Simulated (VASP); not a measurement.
# AlIn2Sb2As (P4/mmm) in VASP: single point with PBE

Aim: the single point of AlIn2Sb2As with PBE.

Everything below comes from runs of VASP 6.6.1. Logs are shortened: lines on timing, memory, paths and dates and some standing lists are left out, and cuts for length are marked.

**1. The cell of the first run**

Symmetry: P4/mmm, No. 123, tetragonal system. Conventional cell: a = 5.689 Å, b = 5.689 Å, c = 5.555 Å, α = 90.00°, β = 90.00°, γ = 90.00°. Al (site symmetry 4/mmm) has 2 As at 2.78 Å and 4 In at 2.84 Å within 3.7 Å. Within 3.7 Å of In (site symmetry mmm) lie 2 Al at 2.84 Å and 4 Sb at 3.19 Å. Within 3.5 Å of Sb (site symmetry 4mm) lie 2 Sb at 2.68 to 2.88 Å and 4 In at 3.19 Å. As (site symmetry 4/mmm) has 2 Al at 2.78 Å within 3.7 Å.

**2. Single point, PBE**

POSCAR

```
AlIn2Sb2As
1.0
    5.6886296631      0.0000000000      0.0000000000
    0.0000000000      5.6886296631      0.0000000000
    0.0000000000      0.0000000000      5.5546903287
Al In Sb As
1 2 2 1
Direct
    0.5000000000      0.5000000000      0.0000000000
    0.0000000000      0.5000000000      0.0000000000
    0.5000000000      0.0000000000      0.0000000000
    0.0000000000      0.0000000000      0.2588143311
    0.0000000000      0.0000000000      0.7411856689
    0.5000000000      0.5000000000      0.5000000000
```

INCAR.step1

```
PREC = Accurate
ENCUT = 400
EDIFF = 1E-6
ISMEAR = 0
SIGMA = 0.1
LREAL = F
LASPH = T
NELM = 120
ALGO = Normal
ISIF = 2
LWAVE = F
LCHARG = T
GGA = PE
NBANDS = 31
GGA_COMPAT = F
NEDOS = 2001
LORBIT = 11
```

KPOINTS.step1

```
regular mesh
0
Gamma
  8 8 8
```

INCAR.step2

```
PREC = Accurate
ENCUT = 400
EDIFF = 1E-6
ISMEAR = -5
SIGMA = 0.1
LREAL = F
LASPH = T
NELM = 120
ALGO = Normal
ISIF = 2
LWAVE = F
LCHARG = F
GGA = PE
LORBIT = 10
NEDOS = 1001
ICHARG = 11
GGA_COMPAT = F
```

KPOINTS.step2

```
regular mesh
0
Gamma
  12 12 12
```

Potentials or basis: VASP PAW PBE potentials, release 64 (Al, In_d, Sb, As).

On the command line:

```sh
$ cat potpaw_PBE.64/Al/POTCAR potpaw_PBE.64/In_d/POTCAR potpaw_PBE.64/Sb/POTCAR potpaw_PBE.64/As/POTCAR > POTCAR
$ cp INCAR.step1 INCAR
$ cp KPOINTS.step1 KPOINTS
$ mpirun -np 1 vasp_std > vasp.out
$ cp INCAR.step2 INCAR
$ cp KPOINTS.step2 KPOINTS
$ mpirun -np 1 vasp_std > vasp.out
```

OUTCAR:

```text
PREC = Accurate
   ENCUT = 400
   EDIFF = 1E-6
   ISMEAR = -5
   LREAL = F
   LASPH = T
   NELM = 120
   ISIF = 2
   GGA = PE
   LORBIT = 10
   ICHARG = 11

 ion  position               nearest neighbor table
   1  0.500  0.500  0.000-   6 2.78   6 2.78   2 2.84   3 2.84   3 2.84   2 2.84
   2  0.000  0.500  0.000-   1 2.84   1 2.84   5 3.19   4 3.19   5 3.19   4 3.19   3 4.02   3 4.02
                             3 4.02   3 4.02
   3  0.500  0.000  0.000-   1 2.84   1 2.84   5 3.19   4 3.19   4 3.19   5 3.19   2 4.02   2 4.02
                             2 4.02   2 4.02
   4  0.000  0.000  0.259-   5 2.68   5 2.88   2 3.19   3 3.19   2 3.19   3 3.19
   5  0.000  0.000  0.741-   4 2.68   4 2.88   3 3.19   2 3.19   2 3.19   3 3.19
   6  0.500  0.500  0.500-   1 2.78   1 2.78

  LATTYP: Found a simple tetragonal cell.
 ALAT       =     5.6886296631
 C/A-ratio  =     0.9764549035

  Lattice vectors:

 A1 = (   5.6886296631,   0.0000000000,   0.0000000000)
 A2 = (   0.0000000000,   5.6886296631,   0.0000000000)
 A3 = (   0.0000000000,   0.0000000000,   5.5546903287)

Analysis of symmetry for initial positions (statically):
=====================================================================
 Subroutine PRICEL returns:
 Original cell was already a primitive cell.

 Routine SETGRP: Setting up the symmetry group for a
 simple tetragonal supercell.

 Subroutine GETGRP returns: Found 16 space group operations
 (whereof 16 operations were pure point group operations)
 out of a pool of 16 trial point group operations.

The static configuration has the point symmetry D_4h.

Analysis of symmetry for dynamics (positions and initial velocities):
=====================================================================
 Subroutine PRICEL returns:
 Original cell was already a primitive cell.

 Routine SETGRP: Setting up the symmetry group for a
 simple tetragonal supercell.

 Subroutine GETGRP returns: Found 16 space group operations
 (whereof 16 operations were pure point group operations)
 out of a pool of 16 trial point group operations.

The dynamic configuration has the point symmetry D_4h.

 Subroutine INISYM returns: Found 16 space group operations
 (whereof 16 operations are pure point group operations),
 and found     1 'primitive' translations

----------------------------------------------------------------------------------------

                                     Primitive cell

  volume of cell :     179.7526

  direct lattice vectors                    reciprocal lattice vectors
     5.688629663  0.000000000  0.000000000     0.175789260  0.000000000  0.000000000
     0.000000000  5.688629663  0.000000000     0.000000000  0.175789260  0.000000000
     0.000000000  0.000000000  5.554690329     0.000000000  0.000000000  0.180028038

  length of vectors
     5.688629663  5.688629663  5.554690329     0.175789260  0.175789260  0.180028038

  position of ions in fractional coordinates (direct lattice)
     0.500000000  0.500000000  0.000000000
     0.000000000  0.500000000  0.000000000
     0.500000000  0.000000000  0.000000000
     0.000000000  0.000000000  0.258814331
     0.000000000  0.000000000  0.741185669
     0.500000000  0.500000000  0.500000000

  ion indices of the primitive-cell ions
   primitive index   ion index
                 1           1
                 2           2
                 3           3
                 4           4
                 5           5
                 6           6

----------------------------------------------------------------------------------------

 KPOINTS: regular mesh

Automatic generation of k-mesh.
 Grid dimensions read from file:
 generate k-points for:   12   12   12

 Generating k-lattice:

  Cartesian coordinates                     Fractional coordinates (reciprocal lattice)
     0.014649105  0.000000000  0.000000000     0.083333333  0.000000000  0.000000000
     0.000000000  0.014649105  0.000000000     0.000000000  0.083333333  0.000000000
     0.000000000  0.000000000  0.015002336     0.000000000  0.000000000  0.083333333

  Length of vectors
     0.014649105  0.014649105  0.015002336

  Shift w.r.t. Gamma in fractional coordinates (k-lattice)
     0.000000000  0.000000000  0.000000000

 TETIRR: Found   2592 inequivalent tetrahedra from    10368

 Subroutine IBZKPT returns following result:
 ===========================================

 Found    196 irreducible k-points:

 Following reciprocal coordinates:
            Coordinates               Weight
  0.000000  0.000000  0.000000      1.000000
  0.083333  0.000000  0.000000      4.000000
  0.166667  0.000000  0.000000      4.000000
  0.250000  0.000000  0.000000      4.000000
  0.333333  0.000000  0.000000      4.000000
  0.416667  0.000000  0.000000      4.000000
[... 16 lines left out ...]
  0.333333  0.333333  0.000000      4.000000
  0.416667  0.333333  0.000000      8.000000
 [... further k-points ...]
   k-points           NKPTS =    196   k-points in BZ     NKDIM =    196   number of bands    NBANDS=     26
   number of dos      NEDOS =   1001   number of ions     NIONS =      6
   total plane-waves  NPLWV =  57600
   dimension x,y,z NGX =    40 NGY =   40 NGZ =   36
   dimension x,y,z NGXF=    80 NGYF=   80 NGZF=   72
   ions per type =               1   2   2   1
   NGX,Y,Z   is equivalent  to a cutoff of  11.69, 11.69, 10.77 a.u.
   NGXF,Y,Z  is equivalent  to a cutoff of  23.38, 23.38, 21.55 a.u.
 SYSTEM =  unknown system
   PREC   = accura    normal or accurate (medium, high low for compatibility)
   ISTART =      0    job   : 0-new  1-cont  2-samecut
   ICHARG =     11    charge: 1-file 2-atom 10-const
   ISPIN  =      1    spin polarized calculation?
   LNONCOLLINEAR =      F non collinear calculations
   LSORBIT =      F    spin-orbit coupling
   LASPH  =      T    aspherical Exc in radial PAW
   ENCUT  =  400.0 eV  29.40 Ry    5.42 a.u.   9.28  9.28  9.06*2*pi/ulx,y,z
   NELM   =    120;   NELMIN=  2; NELMDL=  0     # of ELM steps
   EDIFF  = 0.1E-05   stopping-criterion for ELM
   LREAL  =      F    real-space projection
   EDIFFG = 0.1E-04   stopping-criterion for IOM
   NSW    =      0    number of steps for IOM
   IBRION =     -1    ionic relax: 0-MD 1-quasi-New 2-CG
   NFREE  =      0    steps in history (QN), initial steepest desc. (CG)
   ISIF   =      2    stress and relaxation
   ISYM   =      2    0-nonsym 1-usesym 2-fastsym
   POTIM  = 0.5000    time-step for ionic-motion
   TEBEG  =    0.0;   TEEND  =   0.0 temperature during run
   PSTRESS=    0.0 pullay stress
   NELECT =      44.0000    total number of electrons
   NUPDOWN=      -1.0000    fix difference up-down
   EMIN   =  10.00;   EMAX   =-10.00  energy-range for DOS
   EFERMI =   0.00;   METHOD = LEGACY
   ISMEAR =    -5;   SIGMA  =   0.10  broadening in eV -4-tet -1-fermi 0-gaus
   EFERMI_NEDOS =   21; number of points for ismear=-14 and -15
   IALGO  =     38    algorithm
   IMIX   =      4    mixing-type and parameters
     AMIX     =   0.40;   BMIX     =  1.00
     AMIX_MAG =   1.60;   BMIX_MAG =  1.00
  volume/ion in A,a.u.               =      29.96       202.17
  Fermi-wavevector in a.u.,A,eV,Ry     =   1.024080  1.935231 14.268979  1.048740
  Thomas-Fermi vector in A             =   2.157848
   LORBIT       =     10    0 simple, 1 ext, 2 COOP (PROOUT), +10 PAW based schemes
   GGA     = PE    functional components
   LHFCALC =     F    Hartree Fock is set to
   AEXX    =    0.0000 exact exchange contribution
   IVDW    =     0    specifies the selected vdW correction
   LEPSILON=     F    determine dielectric tensor
   LRPA    =     F    only Hartree local field effects (RPA)
 non-spin polarized calculation
 Fermi weights with tetrahedron method with Bloechl corrections
  energy-cutoff  :      400.00
  volume of cell :      179.75
 maximum number of plane-waves:      3300
 NGX is ok and might be reduce to    40

 number of electron      44.0000011 magnetization

 Free energy of the ion-electron system (eV)
  ---------------------------------------------------
  ext. energy  EPLUGINS =         0.00000000
  ---------------------------------------------------
  free energy    TOTEN  =       -18.96112474 eV

  energy without entropy =      -18.96112474  energy(sigma->0) =      -18.96112474

 E-fermi :   4.9108     XC(G=0):  -9.0827

 val. band max:        5.0559378258   @ k =   0.5000   0.3333   0.5000
 cond. band min:       4.8200605272   @ k =   0.4167   0.3333   0.0000
 fundamental gap:     -0.2358772986
 Fermi energy:         4.9107962063

 k-point     1 :       0.0000    0.0000    0.0000
  band No.  band energies     occupation
      1      -9.6141      2.00000
      2      -9.5105      2.00000
      3      -9.4998      2.00000
      4      -9.4874      2.00000
      5      -9.4851      2.00000
      6      -9.4851      2.00000
[... 18 lines left out ...]
     25       5.7894      0.00000
     26       5.7894      0.00000

 k-point     2 :       0.0833    0.0000    0.0000
  band No.  band energies     occupation
      1      -9.6110      2.00000
      2      -9.5091      2.00000
      3      -9.4980      2.00000
      4      -9.4886      2.00000
      5      -9.4853      2.00000
      6      -9.4849      2.00000
[... 18 lines left out ...]
     25       5.7973      0.00000
     26       6.0223      0.00000

 k-point     3 :       0.1667    0.0000    0.0000
  band No.  band energies     occupation
      1      -9.6022      2.00000
      2      -9.5052      2.00000
      3      -9.4928      2.00000
      4      -9.4920      2.00000
      5      -9.4858      2.00000
      6      -9.4844      2.00000
[... 18 lines left out ...]
     25       5.8193      0.00000
     26       6.6547      0.00000

 k-point     4 :       0.2500    0.0000    0.0000
  band No.  band energies     occupation
      1      -9.5888      2.00000
      2      -9.5025      2.00000
      3      -9.4946      2.00000
      4      -9.4865      2.00000
      5      -9.4845      2.00000
      6      -9.4836      2.00000
[... 18 lines left out ...]
     25       5.8503      0.00000
     26       7.2976      0.00000

 k-point     5 :       0.3333    0.0000    0.0000
  band No.  band energies     occupation
      1      -9.5726      2.00000
      2      -9.5100      2.00000
      3      -9.4885      2.00000
      4      -9.4873      2.00000
      5      -9.4828      2.00000
      6      -9.4735      2.00000
[... 18 lines left out ...]
     25       5.8826      0.00000
     26       7.3422      0.00000

 k-point     6 :       0.4167    0.0000    0.0000
  band No.  band energies     occupation
      1      -9.5557      2.00000
      2      -9.5216      2.00000
      3      -9.4878      2.00000
      4      -9.4821      2.00000
      5      -9.4802      2.00000
      6      -9.4614      2.00000
[... 427 lines left out ...]
 k-point    21 :       0.4167    0.2500    0.0000
  band No.  band energies     occupation
      1      -9.5424      2.00000
      2      -9.5193      2.00000
      3      -9.5044      2.00000
      4      -9.4916      2.00000
      5      -9.4757      2.00000
      6      -9.4681      2.00000
[... 18 lines left out ...]
     25       6.4075      0.00000
     26       7.9781      0.00000

 k-point    22 :       0.5000    0.2500    0.0000
  band No.  band energies     occupation
      1      -9.5323      2.00000
      2      -9.5275      2.00000
      3      -9.5052      2.00000
      4      -9.4863      2.00000
      5      -9.4818      2.00000
      6      -9.4675      2.00000
[... 18 lines left out ...]
     25       6.7043      0.00000
     26       7.6752      0.00000

 k-point    23 :       0.3333    0.3333    0.0000
  band No.  band energies     occupation
      1      -9.5452      2.00000
      2      -9.5141      2.00000
      3      -9.5064      2.00000
      4      -9.4965      2.00000
      5      -9.4747      2.00000
      6      -9.4667      2.00000
[... 18 lines left out ...]
     25       6.4194      0.00000
     26       7.8343      0.00000

 k-point    24 :       0.4167    0.3333    0.0000
  band No.  band energies     occupation
      1      -9.5353      2.00000
      2      -9.5193      2.00000
      3      -9.5091      2.00000
      4      -9.4933      2.00000
      5      -9.4816      2.00000
      6      -9.4647      2.00000
[... 18 lines left out ...]
     25       6.8683      0.00000
     26       8.0258      0.00000

 [... further k-points ...]

------------------------ aborting loop because EDIFF is reached ----------------------------------------

  FORCE on cell =-STRESS in cart. coord.  units (eV):
  Direction    XX          YY          ZZ          XY          YZ          ZX
  --------------------------------------------------------------------------------------
  -------------------------------------------------------------------------------------
  Total        0.1864067      0.1864067      1.0519715      0.0000000      0.0000000     -0.0000000
  in kB        1.6614870      1.6614870      9.3764706      0.0000000      0.0000000     -0.0000000
  external PRESSURE =       4.2331482 kB  Pullay stress =       0.0000000 kB

 VOLUME and BASIS-vectors are now :
 -----------------------------------------------------------------------------
  energy-cutoff  :      400.00
  volume of cell :      179.75
      direct lattice vectors                 reciprocal lattice vectors
     5.688629663  0.000000000  0.000000000     0.175789260  0.000000000  0.000000000
     0.000000000  5.688629663  0.000000000     0.000000000  0.175789260  0.000000000
     0.000000000  0.000000000  5.554690329     0.000000000  0.000000000  0.180028038

 POSITION                                       TOTAL-FORCE (eV/Angst)
 -----------------------------------------------------------------------------------
      2.84431      2.84431      0.00000         0.000000      0.000000      0.000000
      0.00000      2.84431      0.00000         0.000000      0.000000      0.000000
      2.84431      0.00000      0.00000         0.000000      0.000000      0.000000
      0.00000      0.00000      1.43763        -0.000000      0.000000     -0.042810
      0.00000      0.00000      4.11706         0.000000      0.000000      0.042810
      2.84431      2.84431      2.77735         0.000000      0.000000      0.000000
 -----------------------------------------------------------------------------------
    total drift:                                0.000000      0.000000     -0.000000

  FREE ENERGIE OF THE ION-ELECTRON SYSTEM (eV)
  ---------------------------------------------------
  free  energy   TOTEN  =       -18.9611247375 eV

  energy  without entropy=      -18.9611247375  energy(sigma->0) =      -18.96112474

 total charge

# of ion       s       p       d       tot
------------------------------------------
    1        0.453   0.293   0.000   0.746
    2        0.980   0.509   9.851  11.339
    3        0.980   0.509   9.851  11.339
    4        1.217   1.174   0.040   2.430
    5        1.217   1.174   0.040   2.430
    6        1.302   1.256   0.011   2.568
--------------------------------------------------
tot          6.147   4.913  19.793  30.853
```

Wall time 14 min (1 thread of Oxide Virtual Turin-like, shared host); peak memory 0.69 GiB.

Results:

* Valence electrons inside the program's atomic spheres: Al 0.75; In 11.34; Sb 2.43; As 2.57

Caveat: spin-orbit coupling is left out, which moves the levels of the heavy elements.
